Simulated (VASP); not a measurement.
# MoS2 in VASP: single point with PBEsol+D3(BJ)

Aim: the single point of MoS2 with PBEsol+D3(BJ).

Program: VASP 6.6.1. These are calculated values, not measurements. Logs are shortened: lines on timing, memory, paths and dates and some standing lists are left out, and cuts for length are marked.

### Step 1. The cell of the first run

The cell holds a slab with vacuum, 3 atoms: a = 3.149 Å, b = 3.149 Å, c = 24.520 Å, α = 90.00°, β = 90.00°, γ = 120.00°.

### Step 2. Single point, PBEsol+D3(BJ)

Input file INCAR:

```
PREC = Accurate ; ENCUT = 400
EDIFF = 1E-6 ; ISMEAR = 0
SIGMA = 0.04 ; LREAL = F
LASPH = T ; NELM = 120
ALGO = Normal ; ISIF = 2
LWAVE = F ; LCHARG = F
LDIPOL = T ; IDIPOL = 3
DIPOL = 0.5 0.5 0.366 ; GGA = PS
IVDW = 12 ; NBANDS = 20
GGA_COMPAT = F ; NELMDL = -8
```

Input file KPOINTS:

```
Automatic mesh
0
Gamma
  12 12 1
```

Input file POSCAR:

```
MoS2
1.0
    3.1489956712      0.0000000000      0.0000000000
   -1.5744978356      2.7271102477      0.0000000000
    0.0000000000      0.0000000000     24.5200000000
S Mo
2 1
Direct
    0.6666666667      0.3333333333      0.3023186808
    0.6666666667      0.3333333333      0.4288257565
    0.3333333333      0.6666666667      0.3656317404
```

Potentials or basis: VASP PAW PBE potentials, release 64 (S, Mo_sv).

Run with:

```sh
> cat potpaw_PBE.64/S/POTCAR potpaw_PBE.64/Mo_sv/POTCAR > POTCAR
> mpirun -np 1 vasp_std > vasp.out
```

OUTCAR:

```text
PREC = Accurate
   ENCUT = 400
   EDIFF = 1E-6
   ISMEAR = 0
   LREAL = F
   LASPH = T
   NELM = 120
   ISIF = 2
   GGA = PS
   IVDW = 12
   NELMDL = -8
 IVDW          = 12

 ion  position               nearest neighbor table
   1  0.667  0.333  0.302-   3 2.39   3 2.39   3 2.39
   2  0.667  0.333  0.429-   3 2.39   3 2.39   3 2.39
   3  0.333  0.667  0.366-   2 2.39   2 2.39   2 2.39   1 2.39   1 2.39   1 2.39

  LATTYP: Found a hexagonal cell.
 ALAT       =     3.1489956712
 C/A-ratio  =     7.7866096242

  Lattice vectors:

 A1 = (   3.1489956712,   0.0000000000,   0.0000000000)
 A2 = (  -1.5744978356,   2.7271102477,   0.0000000000)
 A3 = (   0.0000000000,   0.0000000000,  24.5200000000)

Analysis of symmetry for initial positions (statically):
=====================================================================
 Subroutine PRICEL returns:
 Original cell was already a primitive cell.

 Routine SETGRP: Setting up the symmetry group for a
 hexagonal supercell.

 Subroutine GETGRP returns: Found  6 space group operations
 (whereof  6 operations were pure point group operations)
 out of a pool of 24 trial point group operations.

The static configuration has the point symmetry C_3v.

Analysis of symmetry for dynamics (positions and initial velocities):
=====================================================================
 Subroutine PRICEL returns:
 Original cell was already a primitive cell.

 Routine SETGRP: Setting up the symmetry group for a
 hexagonal supercell.

 Subroutine GETGRP returns: Found  6 space group operations
 (whereof  6 operations were pure point group operations)
 out of a pool of 24 trial point group operations.

The dynamic configuration has the point symmetry C_3v.

 Subroutine INISYM returns: Found  6 space group operations
 (whereof  6 operations are pure point group operations),
 and found     1 'primitive' translations

----------------------------------------------------------------------------------------

                                     Primitive cell

  volume of cell :     210.5694

  direct lattice vectors                    reciprocal lattice vectors
     3.148995671  0.000000000  0.000000000     0.317561567  0.183344256  0.000000000
    -1.574497836  2.727110248  0.000000000     0.000000000  0.366688512  0.000000000
[... 85 lines left out ...]
   IBRION =     -1    ionic relax: 0-MD 1-quasi-New 2-CG
   NFREE  =      0    steps in history (QN), initial steepest desc. (CG)
   ISIF   =      2    stress and relaxation
   ISYM   =      2    0-nonsym 1-usesym 2-fastsym
   POTIM  = 0.5000    time-step for ionic-motion
   TEBEG  =    0.0;   TEEND  =   0.0 temperature during run
   PSTRESS=    0.0 pullay stress
   NELECT =      26.0000    total number of electrons
   NUPDOWN=      -1.0000    fix difference up-down
   EMIN   =  10.00;   EMAX   =-10.00  energy-range for DOS
   EFERMI =   0.00;   METHOD = LEGACY
   ISMEAR =     0;   SIGMA  =   0.04  broadening in eV -4-tet -1-fermi 0-gaus
   EFERMI_NEDOS =   21; number of points for ismear=-14 and -15
   IALGO  =     38    algorithm
   IMIX   =      4    mixing-type and parameters
     AMIX     =   0.40;   BMIX     =  1.00
     AMIX_MAG =   1.60;   BMIX_MAG =  1.00
  volume/ion in A,a.u.               =      70.19       473.66
  Fermi-wavevector in a.u.,A,eV,Ry     =   0.815206  1.540517  9.041906  0.664561
  Thomas-Fermi vector in A             =   1.925252
   LORBIT       =      0    0 simple, 1 ext, 2 COOP (PROOUT), +10 PAW based schemes
   GGA     = PS    functional components
   LHFCALC =     F    Hartree Fock is set to
   AEXX    =    0.0000 exact exchange contribution
   IVDW    =    12    specifies the selected vdW correction
   LEPSILON=     F    determine dielectric tensor
   LRPA    =     F    only Hartree local field effects (RPA)
 non-spin polarized calculation
 Gauss-broadening in eV      SIGMA  =   0.04
  energy-cutoff  :      400.00
  volume of cell :      210.57
 maximum number of plane-waves:      3854
 NGX is ok and might be reduce to    24
   NGX = 11   NGY = 11   NGZ = 79

 dipolmoment           0.000000      0.000000     -0.000042 electrons x Angstroem

 number of electron      26.0000001 magnetization

 dipolmoment           0.000000      0.000000      0.000116 electrons x Angstroem

 Free energy of the ion-electron system (eV)
  ---------------------------------------------------
  ext. energy  EPLUGINS =         0.00000000
  ---------------------------------------------------
  free energy    TOTEN  =       -23.42193898 eV

  energy without entropy =      -23.42193898  energy(sigma->0) =      -23.42193898

 E-fermi :  -2.4018     XC(G=0):  -3.1635

 val. band max:       -2.7341296597   @ k =   0.3333   0.3333   0.0000
 cond. band min:      -0.9631844939   @ k =   0.3333   0.3333   0.0000
 fundamental gap:      1.7709451658
 Fermi energy:        -2.4017870233

 k-point     1 :       0.0000    0.0000    0.0000
  band No.  band energies     occupation
      1     -63.4236      2.00000
      2     -37.6346      2.00000
      3     -37.3821      2.00000
      4     -37.3821      2.00000
      5     -16.9372      2.00000
      6     -15.5555      2.00000
[... 426 lines left out ...]
     19       4.9323      0.00000
     20       6.9490      0.00000

------------------------ aborting loop because EDIFF is reached ----------------------------------------

 vacuum level on the upper side and lower side of the slab       (xc-potential included)        -0.011        -0.013

 Edisp (eV)   -0.73564

 E8    (eV) :    -0.4823

  FORCE on cell =-STRESS in cart. coord.  units (eV):
  Direction    XX          YY          ZZ          XY          YZ          ZX
  --------------------------------------------------------------------------------------
  -------------------------------------------------------------------------------------
  Total      -0.99922    -0.99922     0.00766    -0.00000     0.00000     0.00000
  in kB      -7.60284    -7.60284     0.05829    -0.00000     0.00000     0.00000
  external pressure =       -5.05 kB  Pullay stress =        0.00 kB

 VOLUME and BASIS-vectors are now :
 -----------------------------------------------------------------------------
  energy-cutoff  :      400.00
  volume of cell :      210.57
      direct lattice vectors                 reciprocal lattice vectors
     3.148995671  0.000000000  0.000000000     0.317561567  0.183344256  0.000000000
    -1.574497836  2.727110248  0.000000000     0.000000000  0.366688512  0.000000000
     0.000000000  0.000000000 24.520000000     0.000000000  0.000000000  0.040783034

 POSITION                                       TOTAL-FORCE (eV/Angst)
 -----------------------------------------------------------------------------------
      1.57450      0.90904      7.41285        -0.000000      0.000000     -0.016626
      1.57450      0.90904     10.51481        -0.000000      0.000000      0.062912
     -0.00000      1.81807      8.96529         0.000000     -0.000000     -0.046286
 -----------------------------------------------------------------------------------
    total drift:                                0.000000     -0.000000      0.000005

  FREE ENERGIE OF THE ION-ELECTRON SYSTEM (eV)
  ---------------------------------------------------
  free  energy   TOTEN  =       -24.1575798566 eV

  energy  without entropy=      -24.1575798566  energy(sigma->0) =      -24.15757986

 vacuum level on the upper side and lower side of the slab         3.214         3.212
```

OSZICAR:

```text
N       E                     dE             d eps       ncg     rms          rms(c)
DAV:   1     0.124374013427E+03    0.12437E+03   -0.12159E+04  1056   0.819E+02
DAV:   2    -0.152029691239E+02   -0.13958E+03   -0.13780E+03  1052   0.202E+02
DAV:   3    -0.247690965064E+02   -0.95661E+01   -0.94956E+01  1012   0.477E+01
[... 18 lines left out ...]
DAV:  22    -0.234219223474E+02   -0.13658E-04   -0.37840E-07   772   0.308E-03    0.185E-03
DAV:  23    -0.234219324962E+02   -0.10149E-04   -0.31221E-07   664   0.211E-03    0.507E-04
DAV:  24    -0.234219364440E+02   -0.39478E-05   -0.10032E-07   680   0.902E-04    0.379E-04
DAV:  25    -0.234219384154E+02   -0.19713E-05   -0.45325E-08   580   0.557E-04    0.210E-04
DAV:  26    -0.234219389751E+02   -0.55969E-06   -0.13112E-08   560   0.303E-04
   1 F= -.24157580E+02 E0= -.24157580E+02  d E =-.327984E-33
```

stdout:

```text
POSCAR found type information on POSCAR S Mo
 POSCAR found :  2 types and       3 ions
 scaLAPACK will be used
 -----------------------------------------------------------------------------
|                                                                             |
|                                                                             |
|     You enforced a specific xc type in the INCAR file but a different       |
|     I HOPE YOU KNOW WHAT YOU ARE DOING!                                     |
|                                                                             |
 -----------------------------------------------------------------------------

 LDA part: xc-table for (Slater+PW92), standard interpolation
 POSCAR, INCAR and KPOINTS ok, starting setup
 FFT: planning ... GRIDC
 FFT: planning ... GRID_SOFT
 FFT: planning ... GRID
 WAVECAR not read
 entering main loop
```

It took 1.8 min on 1 thread of Intel Xeon 8481C, shared host; peak memory 0.29 GiB.

What came out:

```
Free energy                : -24.1576 eV
Largest force              : 0.063 eV/Å
Band gap on the k mesh     : 1.77 eV
Dispersion energy per atom : -0.245 eV
```

Forces in eV/Å, atoms in the order of the input:
```
S    0.000  0.000 -0.017
S    0.000  0.000  0.063
Mo   0.000  0.000 -0.046
```

Caveat: the PAW data sets were made with another functional, which shifts forces and pressure a little.
